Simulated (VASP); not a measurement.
## InSb: single point with PBE+D3(BJ)

System: InSb, a slab with vacuum.

```xyz
4
Lattice="4.6453 0.0000 0.0000 -2.3227 4.0230 0.0000 0.0000 0.0000 19.0491" Properties=species:S:1:pos:R:3 pbc="T T T"
In    0.0000    2.6820    5.2746
In    6.9680   -1.3410   10.0691
Sb    2.3227    1.3410    4.5000
Sb    4.6453    0.0000    9.2946
```

This cell differs from its parent crystal: layers slid over each other.

```
Program                : VASP 6.6.1
Task                   : single point
Functional             : PBE
Dispersion             : D3(BJ)
Potentials or basis    : VASP PAW PBE potentials, release 64 (In_d, Sb)
Cutoff                 : 400 eV
k mesh                 : 6 × 6 × 1
Occupations            : gaussian, width 0.05 eV
Spin                   : no spin polarisation
Dipole correction      : yes
Further INCAR settings : ALGO = Normal; EDIFF = 1e-06; NBANDS = 26; NELMDL = -8
```

```yaml
Largest_force: 0.167 eV/Å
Band_gap_on_the_k_mesh: 0.18 eV
Dispersion_energy_per_atom: -0.189 eV
```

Forces on the atoms (eV/Å):
```
In   0.000  0.000  0.146
In   0.000  0.000 -0.005
Sb   0.000  0.000  0.026
Sb   0.000  0.000 -0.167
```

Levels at points of the mesh, in eV from the valence-band top:
```tsv
k point	band 15	band 16	band 17	band 18	band 19	band 20	band 21	band 22
(0.00, 0.00, 0.00)	-0.58	-0.58	0.00	0.00	0.18	0.74	2.24	3.51
(0.50, 0.00, 0.00)	-1.74	-1.16	-1.14	-0.59	0.74	1.17	1.84	2.42
```

It took 110 s on 1 thread of Intel Xeon 8481C, with other jobs on the host, peak memory 0.34 GiB.

Caveat: the cell differs from its parent crystal (layers slid over each other); semilocal functionals underestimate gaps, and a narrow one can read as zero; spin-orbit coupling is left out, which moves the levels of the heavy elements.
